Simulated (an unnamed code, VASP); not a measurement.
Two plane-wave programs on Ti

The input INCAR:

```
SYSTEM = Ti
PREC = Accurate
ENCUT = 550
EDIFF = 1E-6
ISMEAR = 0
SIGMA = 0.15
LREAL = .FALSE.
LASPH = .TRUE.
NELM = 300
ALGO = All
ISIF = 2
LWAVE = .FALSE.
LCHARG = .FALSE.
GGA = PS
NBANDS = 25
GGA_COMPAT = .FALSE.
ISEARCH = 1
KPAR = 4
```

KPOINTS

```
regular mesh
0
G
  12 12 18
  0 0 0
```

POSCAR

```
Ti
1.0
    4.5152900637      0.0000000000      0.0000000000
   -2.2576450318      3.9103559006      0.0000000000
    0.0000000000      0.0000000000      2.8687634958
Ti
3
Direct
    0.0000000000      0.0000000000      0.0000000000
    0.3333333333      0.6666666667      0.5000000000
    0.6666666667      0.3333333333      0.5000000000
```

Input for the unnamed code:

```yaml
crystal:
  lattice:
    - [4.5152900637, 0.0, 0.0]
    - [-2.2576450318, 3.9103559006, 0.0]
    - [0.0, 0.0, 2.8687634958]
  atoms:
    - { symbol: Ti, position: [0.0, 0.0, 0.0] }
    - { symbol: Ti, position: [0.3333333333, 0.6666666667, 0.5] }
    - { symbol: Ti, position: [0.6666666667, 0.3333333333, 0.5] }
basis:
  ecutwfc: 420
kpoints:
  mp_grid: { grid: [12, 12, 18] }
hamiltonian:
  xc: pbesol
scf:
  occupations: { method: gaussian, width: 0.15 }
output:
  forces: true
  stress: true
  eigenvalues: true
```

Change from the starting cell: strain +0.000 along x and y, +0.025 along z, atoms carried along.

Alike in both runs: task single point; functional PBEsol; k mesh 12 × 12 × 18; occupations gaussian, width 0.15 eV; no spin polarisation.

|  | VASP | unnamed code |
| --- | --- | --- |
| version | VASP 6.6.1 | unnamed code |
| potentials or method | VASP PAW PBE potentials, release 64 (Ti_sv) | scalar-relativistic, plane waves, PAW |
| plane-wave cutoff (eV) | 550 | 420 |
| valence electrons in the cell | 36 | 36 |

The unnamed code gave:

| Item | Value |
| --- | --- |
| gap on the k mesh at the Fermi level (eV) | none |
| pressure (GPa) | -2.9 |
| traceless stress, the component that is largest in VASP (GPa) | -3.06 |

Q: Estimate VASP's values.

A: gap on the k mesh at the Fermi level (eV): none; pressure (GPa): -3.1; traceless stress, the component that is largest in VASP (GPa): -3.04.

VASP's potentials were made for PBE, not for PBEsol. A gap of «none» marks a metal or a gap that the smearing closes.

Time and hardware:

- unnamed code: 8.5 s of wall time on 2 threads of an AMD EPYC (Zen 3), started by `dft run input.yaml --threads 2 --pin off --max-ram 5120MiB --backend cpu --events-out ev --progress --plain --runs-dir out`.

Each run was timed once on a host shared with other jobs, which can slow it. A run may also have computed things that aren't shown. The unnamed code was a development build. These times show the scale of the cost.
